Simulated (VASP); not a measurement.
# NaMgSeCl (P4/nmm) in VASP: single point with PBE

Aim: the single point of NaMgSeCl with PBE.

Everything below comes from runs of VASP 6.6.1. Logs are shortened: lines on timing, memory, paths and dates and some standing lists are left out, and cuts for length are marked.

## 1. The cell of the first run

It takes space group P4/nmm (No. 129, tetragonal). Conventional cell: a = 3.895 Å, b = 3.895 Å, c = 11.177 Å, α = 90.00°, β = 90.00°, γ = 90.00°. Na (site symmetry 4mm) has 5 Cl at 2.76 to 2.82 Å and 1 Se at 2.85 Å within 3.6 Å. Within 3.6 Å of Cl (site symmetry 4mm) lie 5 Na at 2.76 to 2.82 Å and 1 Mg at 2.83 Å. Mg (site symmetry 4mm) has 5 Se at 2.68 to 2.75 Å and 1 Cl at 2.83 Å within 3.5 Å. Within 3.5 Å of Se (site symmetry 4mm) lie 5 Mg at 2.68 to 2.75 Å and 1 Na at 2.85 Å.

## 2. Single point, PBE

File INCAR:

```
ALGO = Normal
EDIFF = 1E-6
ENCUT = 520
GGA = PE
GGA_COMPAT = False
ISIF = 2
ISMEAR = 0
LASPH = True
LCHARG = False
LREAL = False
LWAVE = False
NBANDS = 32
NELM = 120
PREC = Accurate
SIGMA = 0.03
```

File KPOINTS:

```
k-points
0
Gamma
  6 6 4
```

File POSCAR:

```
NaMgSeCl
1.0
    3.8949183859      0.0000000000      0.0000000000
    0.0000000000      3.8949183859      0.0000000000
    0.0000000000      0.0000000000     11.1774818625
Na Cl Mg Se
2 2 2 2
Direct
    0.0000000000      0.0000000000      0.0073860918
    0.5000000000      0.5000000000      0.2519172748
    0.5000000000      0.5000000000     -0.0004553660
    0.0000000000      0.0000000000      0.2597587326
    1.0000000000      1.0000000000      0.5129430140
    0.5000000000      0.5000000000      0.7463603526
    0.5000000000      0.5000000000      0.5068482196
    1.0000000000      1.0000000000      0.7524551470
```

Potentials or basis: VASP PAW PBE potentials, release 64 (Na_pv, Cl, Mg, Se).

Run with:

```sh
$ cat potpaw_PBE.64/Na_pv/POTCAR potpaw_PBE.64/Cl/POTCAR potpaw_PBE.64/Mg/POTCAR potpaw_PBE.64/Se/POTCAR > POTCAR
$ mpirun -np 1 vasp_std > vasp.out
```

OUTCAR:

```text
EDIFF = 1E-6
   ENCUT = 520
   GGA = PE
   ISIF = 2
   ISMEAR = 0
   LASPH = True
   LREAL = False
   NELM = 120
   PREC = Accurate

 ion  position               nearest neighbor table
   1  0.000  0.000  0.007-
   2  0.500  0.500  0.252-
   3  0.500  0.500  1.000-   6 2.83
   4  0.000  0.000  0.260-   5 2.83
   5  0.000  0.000  0.513-   8 2.68   7 2.75   7 2.75   7 2.75   7 2.75   4 2.83
   6  0.500  0.500  0.746-   7 2.68   8 2.75   8 2.75   8 2.75   8 2.75   3 2.83
   7  0.500  0.500  0.507-   6 2.68   5 2.75   5 2.75   5 2.75   5 2.75
   8  0.000  0.000  0.752-   5 2.68   6 2.75   6 2.75   6 2.75   6 2.75

  LATTYP: Found a simple tetragonal cell.
 ALAT       =     3.8949183859
 C/A-ratio  =     2.8697602247

  Lattice vectors:

 A1 = (   3.8949183859,   0.0000000000,   0.0000000000)
 A2 = (   0.0000000000,   3.8949183859,   0.0000000000)
 A3 = (   0.0000000000,   0.0000000000,  11.1774818625)

Analysis of symmetry for initial positions (statically):
=====================================================================
 Subroutine PRICEL returns:
 Original cell was already a primitive cell.

 Routine SETGRP: Setting up the symmetry group for a
 simple tetragonal supercell.

 Subroutine GETGRP returns: Found 16 space group operations
 (whereof  8 operations were pure point group operations)
 out of a pool of 16 trial point group operations.

The static configuration has the point symmetry C_4v.
 The point group associated with its full space group is D_4h.

Analysis of symmetry for dynamics (positions and initial velocities):
=====================================================================
 Subroutine PRICEL returns:
 Original cell was already a primitive cell.

 Routine SETGRP: Setting up the symmetry group for a
 simple tetragonal supercell.

 Subroutine GETGRP returns: Found 16 space group operations
 (whereof  8 operations were pure point group operations)
 out of a pool of 16 trial point group operations.

The dynamic configuration has the point symmetry C_4v.
 The point group associated with its full space group is D_4h.

 Subroutine INISYM returns: Found 16 space group operations
 (whereof  8 operations are pure point group operations),
 and found     1 'primitive' translations

----------------------------------------------------------------------------------------

                                     Primitive cell

  volume of cell :     169.5668

  direct lattice vectors                    reciprocal lattice vectors
     3.894918386  0.000000000  0.000000000     0.256744789  0.000000000  0.000000000
     0.000000000  3.894918386  0.000000000     0.000000000  0.256744789  0.000000000
     0.000000000  0.000000000 11.177481863     0.000000000  0.000000000  0.089465589

  length of vectors
     3.894918386  3.894918386 11.177481863     0.256744789  0.256744789  0.089465589

  position of ions in fractional coordinates (direct lattice)
     0.000000000  0.000000000  0.007386092
     0.500000000  0.500000000  0.251917275
     0.500000000  0.500000000  0.999544634
     0.000000000  0.000000000  0.259758733
     0.000000000  0.000000000  0.512943014
     0.500000000  0.500000000  0.746360353
     0.500000000  0.500000000  0.506848220
     0.000000000  0.000000000  0.752455147

  ion indices of the primitive-cell ions
   primitive index   ion index
                 1           1
                 2           2
                 3           3
                 4           4
                 5           5
                 6           6
                 7           7
                 8           8

----------------------------------------------------------------------------------------

 KPOINTS: k-points

Automatic generation of k-mesh.
 Grid dimensions read from file:
 generate k-points for:    6    6    4

 Generating k-lattice:

  Cartesian coordinates                     Fractional coordinates (reciprocal lattice)
     0.042790798  0.000000000  0.000000000     0.166666667  0.000000000  0.000000000
     0.000000000  0.042790798  0.000000000     0.000000000  0.166666667  0.000000000
     0.000000000  0.000000000  0.022366397     0.000000000  0.000000000  0.250000000

  Length of vectors
     0.042790798  0.042790798  0.022366397

  Shift w.r.t. Gamma in fractional coordinates (k-lattice)
     0.000000000  0.000000000  0.000000000

 Subroutine IBZKPT returns following result:
 ===========================================

 Found     30 irreducible k-points:

 Following reciprocal coordinates:
            Coordinates               Weight
  0.000000  0.000000  0.000000      1.000000
  0.166667  0.000000  0.000000      4.000000
  0.333333  0.000000  0.000000      4.000000
  0.500000  0.000000  0.000000      2.000000
  0.166667  0.166667  0.000000      4.000000
  0.333333  0.166667  0.000000      8.000000
[... 16 lines left out ...]
  0.333333  0.000000  0.500000      4.000000
  0.500000  0.000000  0.500000      2.000000
 [... further k-points ...]
   k-points           NKPTS =     30   k-points in BZ     NKDIM =     30   number of bands    NBANDS=     32
   number of dos      NEDOS =    301   number of ions     NIONS =      8
   total plane-waves  NPLWV =  75600
   dimension x,y,z NGX =    30 NGY =   30 NGZ =   84
   dimension x,y,z NGXF=    60 NGYF=   60 NGZF=  168
   ions per type =               2   2   2   2
   NGX,Y,Z   is equivalent  to a cutoff of  12.80, 12.80, 12.49 a.u.
   NGXF,Y,Z  is equivalent  to a cutoff of  25.61, 25.61, 24.99 a.u.
 SYSTEM =  unknown system
   PREC   = accura    normal or accurate (medium, high low for compatibility)
   ISTART =      0    job   : 0-new  1-cont  2-samecut
   ICHARG =      2    charge: 1-file 2-atom 10-const
   ISPIN  =      1    spin polarized calculation?
   LNONCOLLINEAR =      F non collinear calculations
   LSORBIT =      F    spin-orbit coupling
   LASPH  =      T    aspherical Exc in radial PAW
   ENCUT  =  520.0 eV  38.22 Ry    6.18 a.u.   7.24  7.24 20.78*2*pi/ulx,y,z
   NELM   =    120;   NELMIN=  2; NELMDL= -5     # of ELM steps
   EDIFF  = 0.1E-05   stopping-criterion for ELM
   LREAL  =      F    real-space projection
   EDIFFG = 0.1E-04   stopping-criterion for IOM
   NSW    =      0    number of steps for IOM
   IBRION =     -1    ionic relax: 0-MD 1-quasi-New 2-CG
   NFREE  =      0    steps in history (QN), initial steepest desc. (CG)
   ISIF   =      2    stress and relaxation
   ISYM   =      2    0-nonsym 1-usesym 2-fastsym
   POTIM  = 0.5000    time-step for ionic-motion
   TEBEG  =    0.0;   TEEND  =   0.0 temperature during run
   PSTRESS=    0.0 pullay stress
   NELECT =      44.0000    total number of electrons
   NUPDOWN=      -1.0000    fix difference up-down
   EMIN   =  10.00;   EMAX   =-10.00  energy-range for DOS
   EFERMI =   0.00;   METHOD = LEGACY
   ISMEAR =     0;   SIGMA  =   0.03  broadening in eV -4-tet -1-fermi 0-gaus
   EFERMI_NEDOS =   21; number of points for ismear=-14 and -15
   IALGO  =     38    algorithm
   IMIX   =      4    mixing-type and parameters
     AMIX     =   0.40;   BMIX     =  1.00
     AMIX_MAG =   1.60;   BMIX_MAG =  1.00
  volume/ion in A,a.u.               =      21.20       143.04
  Fermi-wavevector in a.u.,A,eV,Ry     =   1.044188  1.973230 14.834830  1.090329
  Thomas-Fermi vector in A             =   2.178930
   LORBIT       =      0    0 simple, 1 ext, 2 COOP (PROOUT), +10 PAW based schemes
   GGA     = PE    functional components
   LHFCALC =     F    Hartree Fock is set to
   AEXX    =    0.0000 exact exchange contribution
   IVDW    =     0    specifies the selected vdW correction
   LEPSILON=     F    determine dielectric tensor
   LRPA    =     F    only Hartree local field effects (RPA)
 non-spin polarized calculation
 Gauss-broadening in eV      SIGMA  =   0.03
  energy-cutoff  :      520.00
  volume of cell :      169.57
 maximum number of plane-waves:      4604
 NGX is ok and might be reduce to    30
   NGX = 15   NGY = 15   NGZ = 41

 number of electron      44.0000031 magnetization

 Free energy of the ion-electron system (eV)
  ---------------------------------------------------
  ext. energy  EPLUGINS =         0.00000000
  ---------------------------------------------------
  free energy    TOTEN  =       -28.22646862 eV

  energy without entropy =      -28.22646862  energy(sigma->0) =      -28.22646862

 E-fermi :   2.3638     XC(G=0):  -8.8634

 val. band max:        2.1912565393   @ k =   0.3333   0.0000   0.0000
 cond. band min:       4.8487449007   @ k =   0.0000   0.0000   0.0000
 fundamental gap:      2.6574883614
 Fermi energy:         2.3637502331

 k-point     1 :       0.0000    0.0000    0.0000
  band No.  band energies     occupation
      1     -20.6966      2.00000
      2     -20.6880      2.00000
      3     -20.6880      2.00000
      4     -20.6834      2.00000
      5     -20.6824      2.00000
      6     -20.6824      2.00000
[... 24 lines left out ...]
     31       9.9543      0.00000
     32      10.4795      0.00000

 k-point     2 :       0.1667    0.0000    0.0000
  band No.  band energies     occupation
      1     -20.6974      2.00000
      2     -20.6952      2.00000
      3     -20.6870      2.00000
      4     -20.6866      2.00000
      5     -20.6821      2.00000
      6     -20.6820      2.00000
[... 24 lines left out ...]
     31       9.6081      0.00000
     32      10.1174      0.00000

 k-point     3 :       0.3333    0.0000    0.0000
  band No.  band energies     occupation
      1     -20.7067      2.00000
      2     -20.7054      2.00000
      3     -20.6879      2.00000
      4     -20.6846      2.00000
      5     -20.6827      2.00000
      6     -20.6818      2.00000
[... 24 lines left out ...]
     31       9.6911      0.00000
     32       9.8214      0.00000

 k-point     4 :       0.5000    0.0000    0.0000
  band No.  band energies     occupation
      1     -20.7116      2.00000
      2     -20.7116      2.00000
      3     -20.6851      2.00000
      4     -20.6851      2.00000
      5     -20.6826      2.00000
      6     -20.6826      2.00000
[... 24 lines left out ...]
     31       9.3148      0.00000
     32       9.3148      0.00000

 k-point     5 :       0.1667    0.1667    0.0000
  band No.  band energies     occupation
      1     -20.6978      2.00000
      2     -20.6951      2.00000
      3     -20.6918      2.00000
      4     -20.6866      2.00000
      5     -20.6855      2.00000
      6     -20.6814      2.00000
[... 584 lines left out ...]
     31      10.3105      0.00000
     32      10.7423      0.00000

 k-point    22 :       0.1667    0.0000    0.5000
  band No.  band energies     occupation
      1     -20.6974      2.00000
      2     -20.6952      2.00000
      3     -20.6870      2.00000
      4     -20.6866      2.00000
      5     -20.6821      2.00000
      6     -20.6820      2.00000
[... 24 lines left out ...]
     31      10.1640      0.00000
     32      10.5252      0.00000

 k-point    23 :       0.3333    0.0000    0.5000
  band No.  band energies     occupation
      1     -20.7067      2.00000
      2     -20.7054      2.00000
      3     -20.6879      2.00000
      4     -20.6846      2.00000
      5     -20.6827      2.00000
      6     -20.6818      2.00000
[... 24 lines left out ...]
     31       9.8506      0.00000
     32       9.8840      0.00000

 k-point    24 :       0.5000    0.0000    0.5000
  band No.  band energies     occupation
      1     -20.7116      2.00000
      2     -20.7116      2.00000
      3     -20.6851      2.00000
      4     -20.6851      2.00000
      5     -20.6826      2.00000
      6     -20.6826      2.00000
[... 24 lines left out ...]
     31       9.4250      0.00000
     32       9.4250      0.00000

 [... further k-points ...]
[... 5 lines left out ...]
  --------------------------------------------------------------------------------------
  -------------------------------------------------------------------------------------
  Total        0.9374931      0.9374931      1.3680578      0.0000000      0.0000000      0.0000000
  in kB        8.8580467      8.8580467     12.9263032      0.0000000      0.0000000      0.0000000
  external PRESSURE =      10.2141322 kB  Pullay stress =       0.0000000 kB

 VOLUME and BASIS-vectors are now :
 -----------------------------------------------------------------------------
  energy-cutoff  :      520.00
  volume of cell :      169.57
      direct lattice vectors                 reciprocal lattice vectors
     3.894918386  0.000000000  0.000000000     0.256744789  0.000000000  0.000000000
     0.000000000  3.894918386  0.000000000     0.000000000  0.256744789  0.000000000
     0.000000000  0.000000000 11.177481863     0.000000000  0.000000000  0.089465589

 POSITION                                       TOTAL-FORCE (eV/Angst)
 -----------------------------------------------------------------------------------
      0.00000      0.00000      0.08256        -0.000000     -0.000000      0.000329
      1.94746      1.94746      2.81580         0.000000      0.000000     -0.000329
      1.94746      1.94746     11.17239         0.000000      0.000000     -0.009296
      0.00000      0.00000      2.90345         0.000000     -0.000000      0.009296
      0.00000      0.00000      5.73341         0.000000      0.000000      0.001706
      1.94746      1.94746      8.34243         0.000000      0.000000     -0.001706
      1.94746      1.94746      5.66529         0.000000      0.000000      0.007178
      0.00000      0.00000      8.41055         0.000000     -0.000000     -0.007178
 -----------------------------------------------------------------------------------
    total drift:                                0.000000      0.000000      0.000160

  FREE ENERGIE OF THE ION-ELECTRON SYSTEM (eV)
  ---------------------------------------------------
  free  energy   TOTEN  =       -28.2264686191 eV

  energy  without entropy=      -28.2264686191  energy(sigma->0) =      -28.22646862
```

Run time: 2.4 min. Hardware: 1 thread of Intel Xeon (Emerald Rapids), shared host; peak memory 0.36 GiB.

Results:

```yaml
Free_energy: -28.2265 eV
Pressure: 1.0 GPa
Largest_force: 0.009 eV/Å
Band_gap_on_the_k_mesh: 2.66 eV (least direct gap 2.71 eV)
```

Forces in eV/Å, atoms in the order of the input:
```
Na   0.000  0.000  0.000
Na   0.000  0.000  0.000
Cl   0.000  0.000 -0.009
Cl   0.000  0.000  0.009
Mg   0.000  0.000  0.002
Mg   0.000  0.000 -0.002
Se   0.000  0.000  0.007
Se   0.000  0.000 -0.007
```

A k mesh can miss the band edges.
